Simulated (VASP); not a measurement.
Si4IrPd, 6 atoms in the cell. Symmetry: P4/mmm, No. 123, tetragonal system. The conventional cell has a = 4.022 Å, b = 4.022 Å, c = 5.529 Å, α = 90.00°, β = 90.00°, γ = 90.00°. Within 3.2 Å of Si (site symmetry 2mm) lie 2 Ir at 2.43 Å and 2 Pd at 2.45 Å and 6 Si at 2.74 to 2.84 Å. Within 3.2 Å of Pd (site symmetry 4/mmm) lie 8 Si at 2.45 Å. Within 3.2 Å of Ir (site symmetry 4/mmm) lie 8 Si at 2.43 Å. 

- Program: VASP 6.6.1
- Task: single point
- Functional: PBE
- Potentials or basis: VASP PAW PBE potentials, release 64 (Si, Pd, Ir)
- Cutoff: 500 eV
- k mesh: 8 × 8 × 6
- Occupations: gaussian, width 0.1 eV
- Spin: no spin polarisation
- Dipole correction: no
- Further INCAR settings: ALGO = Normal; EDIFF = 1e-06; NBANDS = 26

Potentials or basis: VASP PAW PBE potentials, release 64 (Si, Pd, Ir).

Run with:

```console
$ cat potpaw_PBE.64/Si/POTCAR potpaw_PBE.64/Pd/POTCAR potpaw_PBE.64/Ir/POTCAR > POTCAR
$ mpirun -np 1 vasp_std > vasp.out
```

Hardware: 1 thread of Intel Xeon 8481C (shared host).

Estimate the wall time of this run.

Wall time 110 s on 1 thread of Intel Xeon 8481C (shared host), peak memory 0.28 GiB. Counts: scf iterations 15, k points 60.
